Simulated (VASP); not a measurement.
A run of VASP 6.6.1 is set up as follows.

Contents of INCAR:

```
SYSTEM = Si16HC15
ALGO = Normal ; EDIFF = 1E-6
ENCUT = 520 ; GGA = CA
GGA_COMPAT = .False. ; ISIF = 2
ISMEAR = -1 ; LASPH = .True.
LCHARG = .False. ; LREAL = Auto
LWAVE = .False. ; NBANDS = 84
NELECT = 124.0 ; NELM = 120
PREC = Accurate ; SIGMA = 0.01
```

KPOINTS

```
Automatic mesh
0
Gamma
  1 1 1
  0.25 0.25 0.25
```

The input POSCAR:

```
Si16HC15
1.0
   -4.3797049987      4.3797049987     -4.3797049987
    4.3797049987      4.3797049987      4.3797049987
    4.3797049987     -4.3797049987     -4.3797049987
Si C H
16 15 1
Direct
   -0.0102225631     -0.0044656262      0.7408765414
    0.0000646409      0.2498119654      0.4936835879
   -0.0087732071      0.4999020567      0.2452163612
   -0.0026249683      0.7562805470      0.0012943022
    0.2439845056     -0.0003342364      0.4922981342
    0.2395397018      0.2498029218      0.2249979132
    0.2439313778      0.5040158916     -0.0048529838
    0.2498664787      0.7561679595      0.7484615671
    0.5083420624     -0.0125258119      0.2595557186
    0.4738612041      0.2498470521     -0.0093280142
    0.4941862452      0.5000148878      0.7423579892
    0.4909076904      0.7433103242      0.4947634403
    0.7410405880     -0.0004484254     -0.0048603085
    0.7422763051      0.2497286209      0.7510600670
    0.7705171719      0.5120369077      0.5216294933
    0.7434349139      0.7432575999      0.2419498120
   -0.0133790103     -0.0030165457     -0.0113699433
   -0.0070920302      0.2498449683      0.7441168804
    0.0033297507      0.5032008783      0.4995085738
   -0.0056104173      0.7497505104      0.2455791417
    0.2375204039     -0.0029050982      0.7378731118
    0.2521727636      0.2498159212      0.4864798150
    0.2394414897      0.5025323857      0.2414591324
    0.2504192231      0.7635577815      0.0016013630
    0.4949542135     -0.0036277569      0.5011283110
    0.4902314731      0.5025404866     -0.0095165664
    0.4943838374      0.7497532239      0.7455777954
    0.7499632145     -0.0036989483      0.2461136187
    0.7352950651      0.2498313068      0.0032686694
    0.7483415553      0.5031953807      0.7545156012
    0.7366231200      0.7360462410      0.4877753950
    0.6171550660      0.2495937750      0.3685000815
```

Potentials or basis: VASP PAW LDA potentials, release 64 (Si, C, H).

Launch:

```bash
$ cat potpaw_LDA.64/Si/POTCAR potpaw_LDA.64/C/POTCAR potpaw_LDA.64/H/POTCAR > POTCAR
$ mpirun -np 1 vasp_std > vasp.out
```

(1) Predict the largest force.

## Answers

(1) 0.220 eV/Å.

Caveat: the k points lie up to 1.01 Å⁻¹ apart, too coarse for converged energies, forces and pressures; the cell carries a net charge on a neutralising background, which shifts energy and pressure.

Run time: the LDA single point behind this (32 atoms in its input) needed 59 s of wall time on one MPI rank of Intel Xeon (Emerald Rapids). The host was shared with other jobs, which can slow a run.
